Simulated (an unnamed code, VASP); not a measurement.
ScOs3 in VASP and in the unnamed code

Contents of INCAR:

```
PREC = Accurate
ENCUT = 520
EDIFF = 1E-7
ISMEAR = 1
SIGMA = 0.0694
LREAL = F
LASPH = T
NELM = 150
ALGO = Normal
ISIF = 2
LWAVE = F
LCHARG = F
ISPIN = 2
MAGMOM = 0 0 0 0 0 0 0 0
LORBIT = 11
LMAXMIX = 4
LDAU = T
LDAUTYPE = 2
LDAUL = -1 2
LDAUU = 0 2
LDAUJ = 0 0
LDAUPRINT = 1
GGA = PE
NBANDS = 49
```

File KPOINTS:

```
regular mesh
0
Gamma
  4 4 4
```

Contents of POSCAR:

```
ScOs3
1.0
    5.5151460000      0.0000000000      0.0000000000
   -2.7575730000      4.7762620000      0.0000000000
    0.0000000000      0.0000000000      4.5047300000
Os Sc
6 2
Direct
    0.8390000000      0.6780000000      0.2500000000
    0.1610000000      0.8390000000      0.7500000000
    0.3220000000      0.1610000000      0.2500000000
    0.1610000000      0.3220000000      0.7500000000
    0.8390000000      0.1610000000      0.2500000000
    0.6780000000      0.8390000000      0.7500000000
    0.3333000000      0.6667000000      0.2500000000
    0.6666000000      0.3333000000      0.7500000000
```

Input for the unnamed code:

```yaml
crystal:
  lattice:
    - [5.515146, 0.0, 0.0]
    - [-2.757573, 4.776262, 0.0]
    - [0.0, 0.0, 4.50473]
  atoms:
    - { symbol: Os, position: [0.839, 0.678, 0.25] }
    - { symbol: Os, position: [0.161, 0.839, 0.75] }
    - { symbol: Os, position: [0.322, 0.161, 0.25] }
    - { symbol: Os, position: [0.161, 0.322, 0.75] }
    - { symbol: Os, position: [0.839, 0.161, 0.25] }
    - { symbol: Os, position: [0.678, 0.839, 0.75] }
    - { symbol: Sc, position: [0.3333, 0.6667, 0.25] }
    - { symbol: Sc, position: [0.6666, 0.3333, 0.75] }
kpoints:
  mp_grid: { grid: [4, 4, 4], shift: [0, 0, 0] }
magnetization:
  spin_polarized: true
scf:
  occupations: { method: cold, width: 0.0694 }
hamiltonian:
  pseudopotentials: { kind: paw }
  xc: pbe
  hubbard: { sites: [{ species: Sc, l: d, u_eff: 2.0 }], double_counting: fll }
basis:
  ecutwfc: 420
output:
  forces: true
  stress: true
  eigenvalues: true
```

Alike in both runs: task single point; functional PBE; k mesh 4 × 4 × 4; collinear spin; Hubbard terms Sc d U = 2.0 eV.

```csv
,VASP,unnamed code
version,VASP 6.6.1,unnamed code
potentials or method,"VASP PAW PBE potentials, release 64 (Os, Sc_sv)",PAW plane waves
plane-wave cutoff (eV),520,420
occupations,"methfessel-paxton of order 1, width 0.0694 eV","cold, width 0.0694 eV"
valence electrons in the cell,70,118
```

|  | VASP | unnamed code | unnamed code less VASP |
| --- | --- | --- | --- |
| gap on the k mesh at the Fermi level (eV) | none | none | - |
| pressure (GPa) | 16.3 | 14.3 | -1.95 |
| traceless stress, the component that is largest in VASP (GPa) | -2.79 | -2.78 | +0.012 |
| rms of the force components (eV/Å) | 0.494 | 0.524 | +0.0300 |

The programs project onto different local orbitals, so the same U acts differently, and such runs can settle in different states. Atom by atom the forces differ by 0.030 eV/Å (rms over components). A gap of «none» marks a metal or a gap that the smearing closes. VASP's potentials hold 70 valence electrons a cell and the unnamed code's 118, so a difference there can come from the potentials and not from the codes. The unnamed code's warnings: filled band counts differ across k points, no starting moments, stability check not made.

Neither program's run includes spin-orbit coupling.

Cost of the runs:

- unnamed code: 40 s of wall time on 1 thread of an Arm Neoverse V1, started by `dft run input.yaml --threads 1 --pin off --max-ram 2560MiB --backend cpu --events-out ev --progress --plain --runs-dir out`.

Each run was timed once on a shared host, so it is rough. A time includes anything else that the run computed. The unnamed code was a development build. These times show the scale of the cost.
